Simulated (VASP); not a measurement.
# Al2Pt in VASP: single point with r2SCAN

Aim: the single point of Al2Pt with r2SCAN.

Everything below comes from runs of VASP 6.6.1. Logs are shortened: lines on timing, memory, paths and dates and some standing lists are left out, and cuts for length are marked.

## Step 1: The cell of the first run

The typed cell holds 3 atoms: a = 3.886 Å, b = 3.886 Å, c = 4.256 Å, α = 117.16°, β = 117.16°, γ = 90.00°.

## Step 2: Single point, r2SCAN

POSCAR reads:

```
Al2Pt
1.0
    3.8860322217     -0.0000000013      0.0000991552
   -0.0000000013      3.8860322217      0.0000991552
   -1.9429340195     -1.9429340195      3.2502198199
Al Pt
2 1
Direct
    0.7500266169      0.2499733831      0.5000000000
    0.2499733831      0.7500266169      0.5000000000
    0.0000000000      0.0000000000      0.0000000000
```

INCAR.step1 reads:

```
SYSTEM = Al2Pt
ALGO = Normal
EDIFF = 1E-4
ENCUT = 520
GGA = PE
ISMEAR = 0
LASPH = .TRUE.
LCHARG = .FALSE.
LREAL = .FALSE.
LWAVE = .TRUE.
NBANDS = 15
NELM = 80
PREC = Accurate
SIGMA = 0.1
```

INCAR.step2 reads:

```
SYSTEM = Al2Pt
ALGO = Normal
EDIFF = 1E-6
ENCUT = 520
ISIF = 2
ISMEAR = 0
ISTART = 1
LASPH = .TRUE.
LCHARG = .TRUE.
LELF = .TRUE.
LMIXTAU = .TRUE.
LREAL = .FALSE.
LVHAR = .TRUE.
LWAVE = .FALSE.
METAGGA = R2SCAN
NBANDS = 15
NELM = 80
PREC = Accurate
SIGMA = 0.1
```

KPOINTS reads:

```
k-points
0
G
  9 9 11
  0 0 0
```

Potentials or basis: VASP PAW PBE potentials, release 64 (Al, Pt).

Run with:

```sh
> cat potpaw_PBE.64/Al/POTCAR potpaw_PBE.64/Pt/POTCAR > POTCAR
> cp INCAR.step1 INCAR
> mpirun -np 1 vasp_std > vasp.out
> cp INCAR.step2 INCAR
> mpirun -np 1 vasp_std > vasp.out
```

OUTCAR:

```text
SYSTEM = Al2Pt
   EDIFF = 1E-6
   ENCUT = 520
   ISIF = 2
   ISMEAR = 0
   ISTART = 1
   LASPH = .TRUE.
   LREAL = .FALSE.
   METAGGA = R2SCAN
   NELM = 80
   PREC = Accurate

 ion  position               nearest neighbor table
   1  0.750  0.250  0.500-   3 2.53   3 2.53   3 2.53   3 2.53   2 2.75   2 2.75   2 2.75   2 2.75
                             2 3.25   2 3.25
   2  0.250  0.750  0.500-   3 2.53   3 2.53   3 2.53   3 2.53   1 2.75   1 2.75   1 2.75   1 2.75
                             1 3.25   1 3.25
   3  0.000  0.000  0.000-   1 2.53   2 2.53   1 2.53   2 2.53   1 2.53   2 2.53   1 2.53   2 2.53

  LATTYP: Found a base centered monoclinic cell.
 ALAT       =     5.4956794735
 B/A-ratio  =     1.0000000000
 C/A-ratio  =     0.7744346151
 COS(beta)  =    -0.6455774626

  Lattice vectors:

 A1 = (   3.8860322217,  -0.0000000013,   0.0000991552)
 A2 = (  -0.0000000013,   3.8860322217,   0.0000991552)
 A3 = (  -1.9429340195,  -1.9429340195,   3.2502198199)

Analysis of symmetry for initial positions (statically):
=====================================================================
 Subroutine PRICEL returns:
 Original cell was already a primitive cell.

 Routine SETGRP: Setting up the symmetry group for a
 base centered monoclinic supercell.

 Subroutine GETGRP returns: Found  4 space group operations
 (whereof  4 operations were pure point group operations)
 out of a pool of  4 trial point group operations.

The static configuration has the point symmetry C_2h.

Analysis of symmetry for dynamics (positions and initial velocities):
=====================================================================
 Subroutine PRICEL returns:
 Original cell was already a primitive cell.

 Routine SETGRP: Setting up the symmetry group for a
 base centered monoclinic supercell.

 Subroutine GETGRP returns: Found  4 space group operations
 (whereof  4 operations were pure point group operations)
 out of a pool of  4 trial point group operations.

The dynamic configuration has the point symmetry C_2h.

 Subroutine INISYM returns: Found  4 space group operations
 (whereof  4 operations are pure point group operations),
 and found     1 'primitive' translations

----------------------------------------------------------------------------------------

                                     Primitive cell

  volume of cell :      49.0839

  direct lattice vectors                    reciprocal lattice vectors
     3.886032222 -0.000000001  0.000099155     0.257327961 -0.000003925  0.153824557
    -0.000000001  3.886032222  0.000099155    -0.000003925  0.257327961  0.153824557
    -1.942934019 -1.942934019  3.250219820    -0.000007850 -0.000007850  0.307662112

  length of vectors
     3.886032223  3.886032223  4.256044418     0.299799389  0.299799389  0.307662112

  position of ions in fractional coordinates (direct lattice)
     0.750026617  0.249973383  0.500000000
     0.249973383  0.750026617  0.500000000
     0.000000000  0.000000000  0.000000000

  ion indices of the primitive-cell ions
   primitive index   ion index
                 1           1
                 2           2
                 3           3

----------------------------------------------------------------------------------------

 KPOINTS: k-points

Automatic generation of k-mesh.
 Grid dimensions read from file:
 generate k-points for:    9    9   11

 Generating k-lattice:

  Cartesian coordinates                     Fractional coordinates (reciprocal lattice)
     0.028591996 -0.000000436  0.017091617     0.111111111  0.000000000 -0.000000000
    -0.000000436  0.028591996  0.017091617     0.000000000  0.111111111 -0.000000000
    -0.000000714 -0.000000714  0.027969283    -0.000000000 -0.000000000  0.090909091

  Length of vectors
     0.033311043  0.033311043  0.027969283

  Shift w.r.t. Gamma in fractional coordinates (k-lattice)
     0.000000000  0.000000000  0.000000000

 Subroutine IBZKPT returns following result:
 ===========================================

 Found    250 irreducible k-points:

 Following reciprocal coordinates:
            Coordinates               Weight
  0.000000  0.000000  0.000000      1.000000
  0.111111 -0.000000  0.000000      4.000000
  0.222222 -0.000000 -0.000000      4.000000
  0.333333 -0.000000  0.000000      4.000000
  0.444444 -0.000000 -0.000000      4.000000
  0.111111  0.111111  0.000000      2.000000
[... 16 lines left out ...]
 -0.333333  0.333333  0.000000      2.000000
  0.444444  0.444444 -0.000000      2.000000
 [... further k-points ...]
   k-points           NKPTS =    250   k-points in BZ     NKDIM =    250   number of bands    NBANDS=     15
   number of dos      NEDOS =    301   number of ions     NIONS =      3
   total plane-waves  NPLWV =  28800
   dimension x,y,z NGX =    30 NGY =   30 NGZ =   32
   dimension x,y,z NGXF=    60 NGYF=   60 NGZF=   64
   ions per type =               2   1
   NGX,Y,Z   is equivalent  to a cutoff of  12.83, 12.83, 12.50 a.u.
   NGXF,Y,Z  is equivalent  to a cutoff of  25.67, 25.67, 25.00 a.u.
 SYSTEM =  Al2Pt
   PREC   = accura    normal or accurate (medium, high low for compatibility)
   ISTART =      1    job   : 0-new  1-cont  2-samecut
   ICHARG =      0    charge: 1-file 2-atom 10-const
   ISPIN  =      1    spin polarized calculation?
   LNONCOLLINEAR =      F non collinear calculations
   LSORBIT =      F    spin-orbit coupling
   LASPH  =      T    aspherical Exc in radial PAW
   ENCUT  =  520.0 eV  38.22 Ry    6.18 a.u.   7.23  7.23  7.91*2*pi/ulx,y,z
   NELM   =     80;   NELMIN=  2; NELMDL=  0     # of ELM steps
   EDIFF  = 0.1E-05   stopping-criterion for ELM
   LREAL  =      F    real-space projection
   EDIFFG = 0.1E-04   stopping-criterion for IOM
   NSW    =      0    number of steps for IOM
   IBRION =     -1    ionic relax: 0-MD 1-quasi-New 2-CG
   NFREE  =      0    steps in history (QN), initial steepest desc. (CG)
   ISIF   =      2    stress and relaxation
   ISYM   =      2    0-nonsym 1-usesym 2-fastsym
   POTIM  = 0.5000    time-step for ionic-motion
   TEBEG  =    0.0;   TEEND  =   0.0 temperature during run
   PSTRESS=    0.0 pullay stress
   NELECT =      16.0000    total number of electrons
   NUPDOWN=      -1.0000    fix difference up-down
   EMIN   =  10.00;   EMAX   =-10.00  energy-range for DOS
   EFERMI =   0.00;   METHOD = LEGACY
   ISMEAR =     0;   SIGMA  =   0.10  broadening in eV -4-tet -1-fermi 0-gaus
   EFERMI_NEDOS =   21; number of points for ismear=-14 and -15
   IALGO  =     38    algorithm
   IMIX   =      4    mixing-type and parameters
     AMIX     =   0.40;   BMIX     =  1.00
     AMIX_MAG =   1.60;   BMIX_MAG =  1.00
  volume/ion in A,a.u.               =      16.36       110.41
  Fermi-wavevector in a.u.,A,eV,Ry     =   1.126683  2.129123 17.271446  1.269416
  Thomas-Fermi vector in A             =   2.263366
   LORBIT       =      0    0 simple, 1 ext, 2 COOP (PROOUT), +10 PAW based schemes
   METAGGA = R2SCAN    functional components
   LHFCALC =     F    Hartree Fock is set to
   AEXX    =    0.0000 exact exchange contribution
   IVDW    =     0    specifies the selected vdW correction
   LEPSILON=     F    determine dielectric tensor
   LRPA    =     F    only Hartree local field effects (RPA)
 non-spin polarized calculation
 Gauss-broadening in eV      SIGMA  =   0.10
  energy-cutoff  :      520.00
  volume of cell :       49.08
 maximum number of plane-waves:      1344
 NGX is ok and might be reduce to    30

 number of electron      15.9999999 magnetization

 Free energy of the ion-electron system (eV)
  ---------------------------------------------------
  ext. energy  EPLUGINS =         0.00000000
  ---------------------------------------------------
  free energy    TOTEN  =       -67.66975354 eV

  energy without entropy =      -67.66291815  energy(sigma->0) =      -67.66633584

 E-fermi :   8.4339     XC(G=0): -11.7019

 val. band max:        8.4215426305   @ k =  -0.3333   0.3333   0.0000
 cond. band min:       8.4360295980   @ k =   0.4444   0.2222   0.2727
 fundamental gap:      0.0144869675
 Fermi energy:         8.4339075359

 k-point     1 :       0.0000    0.0000    0.0000
  band No.  band energies     occupation
      1      -2.7705      2.00000
      2       2.8586      2.00000
      3       2.8623      2.00000
      4       3.0617      2.00000
      5       3.9230      2.00000
      6       4.7329      2.00000
      7      11.1618      0.00000
      8      12.5364      0.00000
      9      12.6197      0.00000
     10      12.9396      0.00000
     11      12.9435      0.00000
     12      13.5537      0.00000
     13      13.5570      0.00000
     14      16.1491      0.00000
     15      16.2671      0.00000

 k-point     2 :       0.1111   -0.0000    0.0000
  band No.  band energies     occupation
      1      -2.5838      2.00000
      2       2.7621      2.00000
      3       2.9271      2.00000
      4       3.1028      2.00000
      5       3.9335      2.00000
      6       4.6899      2.00000
      7      10.0074      0.00000
      8      11.7061      0.00000
      9      12.2915      0.00000
     10      12.5772      0.00000
     11      12.7487      0.00000
     12      14.3405      0.00000
     13      14.7465      0.00000
     14      16.3030      0.00000
     15      16.4121      0.00000
[... 365 lines left out ...]
      3       3.3873      2.00000
      4       3.6920      2.00000
      5       4.0811      2.00000
      6       4.5711      2.00000
      7       6.8175      2.00000
      8       7.3578      2.00000
      9       8.4215      1.13882
     10      11.6217      0.00000
     11      12.2180      0.00000
     12      15.1542      0.00000
     13      16.5823      0.00000
     14      19.0696      0.00000
     15      19.8742      0.00000

 k-point    24 :       0.4444    0.4444   -0.0000
  band No.  band energies     occupation
      1       1.5035      2.00000
      2       1.6678      2.00000
      3       2.7625      2.00000
      4       4.0221      2.00000
      5       4.1536      2.00000
      6       4.9395      2.00000
      7       5.1534      2.00000
      8       5.8191      2.00000
      9       7.1185      2.00000
     10      11.6744      0.00000
     11      12.3035      0.00000
     12      16.1586      0.00000
     13      17.2563      0.00000
     14      18.9514      0.00000
     15      21.3237      0.00000

 [... further k-points ...]

------------------------ aborting loop because EDIFF is reached ----------------------------------------

  FORCE on cell =-STRESS in cart. coord.  units (eV):
  Direction    XX          YY          ZZ          XY          YZ          ZX
  --------------------------------------------------------------------------------------
  -------------------------------------------------------------------------------------
  Total        3.1024765      3.1024765     -0.0691417     -0.0559176      0.0002805      0.0002805
  in kB      101.2698811    101.2698811     -2.2568984     -1.8252428      0.0091545      0.0091547
  external PRESSURE =      66.7609546 kB  Pullay stress =       0.0000000 kB

 VOLUME and BASIS-vectors are now :
 -----------------------------------------------------------------------------
  energy-cutoff  :      520.00
  volume of cell :       49.08
      direct lattice vectors                 reciprocal lattice vectors
     3.886032222 -0.000000001  0.000099155     0.257327961 -0.000003925  0.153824557
    -0.000000001  3.886032222  0.000099155    -0.000003925  0.257327961  0.153824557
    -1.942934019 -1.942934019  3.250219820    -0.000007850 -0.000007850  0.307662112

 POSITION                                       TOTAL-FORCE (eV/Angst)
 -----------------------------------------------------------------------------------
      1.94316     -0.00006      1.62521         0.000530     -0.000530     -0.000000
     -0.00006      1.94316      1.62521        -0.000530      0.000530     -0.000000
      0.00000      0.00000      0.00000         0.000000     -0.000000      0.000000
 -----------------------------------------------------------------------------------
    total drift:                               -0.000000     -0.000000      0.000000

  FREE ENERGIE OF THE ION-ELECTRON SYSTEM (eV)
  ---------------------------------------------------
  free  energy   TOTEN  =       -67.6697535384 eV

  energy  without entropy=      -67.6629181467  energy(sigma->0) =      -67.66633584
```

It took 8.9 min on 1 thread of AMD EPYC 7R13 (Zen 3), shared host; peak memory 0.29 GiB.

What came out:

- Free energy: -67.6698 eV
- Pressure: 6.7 GPa
- Band gap on the k mesh: zero (bands 8 and 9 overlap by 5.66 eV)

Levels at points of the mesh, in eV from the Fermi level:
```csv
k point,band 6,band 7,band 8,band 9,band 10,band 11
"(0.00, 0.00, 0.00)",-3.70,2.73,4.10,4.19,4.51,4.51
```

Caveat: the stress differs along the axes, from -0 to 10 GPa; the PAW data sets were made with another functional, which shifts forces and pressure a little; spin-orbit coupling is left out, which moves the levels of the heavy elements.
